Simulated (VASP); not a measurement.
Here is a VASP 6.6.1 calculation.

File INCAR:

```
SYSTEM = Zr3WSe2
PREC     = Accurate       ! precision mode
ENCUT    = 400            ! plane-wave cutoff, eV
EDIFF    = 1E-6           ! SCF threshold, eV
ISMEAR   = 1              ! smearing method
SIGMA    = 0.1            ! smearing width, eV
LREAL    = .FALSE.        ! projectors in reciprocal space
LASPH    = .TRUE.         ! aspherical terms in the spheres
NELM     = 120            ! most SCF steps
ALGO     = Normal         ! electronic algorithm
ISIF     = 2              ! what is computed and relaxed
LWAVE    = .FALSE.        ! write WAVECAR
LCHARG   = .FALSE.        ! write CHGCAR
LDIPOL   = .TRUE.       
IDIPOL   = 3            
DIPOL    = 0.5 0.5 0.488
GGA      = PS             ! functional
NBANDS   = 40             ! bands
GGA_COMPAT= .FALSE.      
NELMDL   = -8
```

KPOINTS

```
Automatic mesh
0
G
  8 8 1
  0 0 0
```

File POSCAR:

```
Zr3WSe2
1.0
    3.2702224421      0.0000000000      0.0000000000
   -1.6351112210      2.8320957109      0.0000000000
    0.0000000000      0.0000000000     25.6660974235
Zr Se W
3 2 1
Direct
    0.3333333333      0.6666666667      0.2727333215
    0.6666666667      0.3333333333      0.3649643522
    0.3333333333      0.6666666667      0.4621327652
    0.6666666667      0.3333333333      0.5413351850
    0.6666666667      0.3333333333      0.6749975776
    0.3333333333      0.6666666667      0.6099864023
```

Potentials or basis: VASP PAW PBE potentials, release 64 (Zr_sv, Se, W_sv).

Launch:

```sh
$ cat potpaw_PBE.64/Zr_sv/POTCAR potpaw_PBE.64/Se/POTCAR potpaw_PBE.64/W_sv/POTCAR > POTCAR
$ mpirun -np 1 vasp_std > vasp.out
```

Task: Predict the band gap on the k mesh.

Result: Zero (bands 31 and 32 overlap by 0.63 eV).

Task: Predict the largest force.

Result: 0.041 eV/Å.

Forces in eV/Å, atoms in the order of the input:
```
Zr   0.000  0.000 -0.017
Zr   0.000  0.000 -0.018
Zr   0.000  0.000  0.011
Se   0.000  0.000 -0.013
Se   0.000  0.000  0.041
W    0.000  0.000 -0.005
```

Caveat: the PAW data sets were made with another functional, which shifts forces and pressure a little; spin-orbit coupling is left out, which moves the levels of the heavy elements.

Cost: the PBEsol single point behind this (6 atoms in its input) took 4 min (wall time) on one MPI rank of Intel Xeon 8481C. The host was shared with other jobs.
